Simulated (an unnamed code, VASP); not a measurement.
Two plane-wave programs on Zr2CO2

```xyz
5
Lattice="3.3541 0.0000 0.0000 -1.6770 2.9047 0.0000 0.0000 0.0000 25.6600" Properties=species:S:1:pos:R:3 pbc="T T T"
O     0.0000    1.9365   13.4338
O     0.0000    0.0000   17.9613
Zr    0.0000    0.0000   14.2947
Zr    0.0000    1.9365   17.0818
C     1.6770    0.9682   15.6926
```

Alike in both runs: task single point; functional r2SCAN; dispersion rVV10; k mesh 12 × 12 × 1; occupations gaussian, width 0.04 eV; no spin polarisation.

|  | VASP | unnamed code |
| --- | --- | --- |
| version | VASP 6.6.1 | unnamed code |
| potentials or method | VASP PAW PBE potentials, release 64 (O, Zr_sv, C), cutoff 580 eV | scalar-relativistic, plane waves, PAW |
| valence electrons in the cell | 40 | 40 |

|  | VASP | unnamed code | unnamed code less VASP |
| --- | --- | --- | --- |
| gap on the k mesh at the Fermi level (eV) | 1.36 | 1.36 | +0.002 |
| least direct gap on the mesh (eV) | 2.03 | 2.03 | +0.002 |
| rms of the force components (eV/Å) | 0.112 | 0.105 | -0.0075 |

VASP's potentials were made for PBE, not for r2SCAN. The unnamed code's warnings: xc potential rough in thin density.

Time and hardware:

- unnamed code: 21 s of wall time on 2 threads of an Intel Xeon 6975P-C (Granite Rapids), started by `dft run input.yaml --threads 2 --pin off --max-ram 5120MiB --backend cpu --events-out ev --progress --plain --runs-dir out`.

Each run was timed once on a shared host, so it is rough. A time includes anything else that the run computed. The unnamed code was a development build.
